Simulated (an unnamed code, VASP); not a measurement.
## TiN: VASP beside the unnamed code

```
CELL_PARAMETERS angstrom
0.00000 2.11657 2.11657
2.11657 0.00000 2.11657
2.11657 2.11657 0.00000
ATOMIC_POSITIONS crystal
Ti 0.00000 0.00000 0.00000
N 0.50000 0.50000 0.50000
```

Change from the starting cell: volume scaled by 1, PAW files.

Alike in both runs: task single point; functional r2SCAN; k mesh 17 × 17 × 17; occupations fermi-dirac, width 0.1 eV; no spin polarisation.

|  | VASP | unnamed code |
| --- | --- | --- |
| version | VASP 6.6.1 | unnamed code |
| potentials or method | VASP PAW PBE potentials, release 64 (Ti_sv, N_h) | PAW with the unnamed code's default frozen-core files, scalar-relativistic |
| plane-wave cutoff (eV) | 1460 | 500 |
| valence electrons in the cell | 17 | 17 |

The unnamed code gave:

| Quantity | Value |
| --- | --- |
| pressure (GPa) | 0.0 |

Problem. What did VASP give for the same quantities?

Solution. Pressure (GPa): 1.4.

VASP's potentials were made for PBE, not for r2SCAN. With one functional, cell and mesh, what is left measures potentials, basis and numerics.

How long it took:

|  | VASP | unnamed code |
| --- | --- | --- |
| wall time | not given | 4.8 s |
| run on | 1 core | 1 thread |
| processor | Intel Xeon Platinum 8488C (Sapphire Rapids) | Intel Xeon 6975P-C (Granite Rapids) |
| launch command | `mpirun -np 1 vasp_std > vasp.out` | `dft run input.yaml --threads 1 --pin off --max-ram 2048MiB --backend cpu --events-out ev --progress --plain --runs-dir out` |

Each run was timed once on a shared host, so it is rough. A run may also have computed things that aren't shown. The unnamed code was a development build.
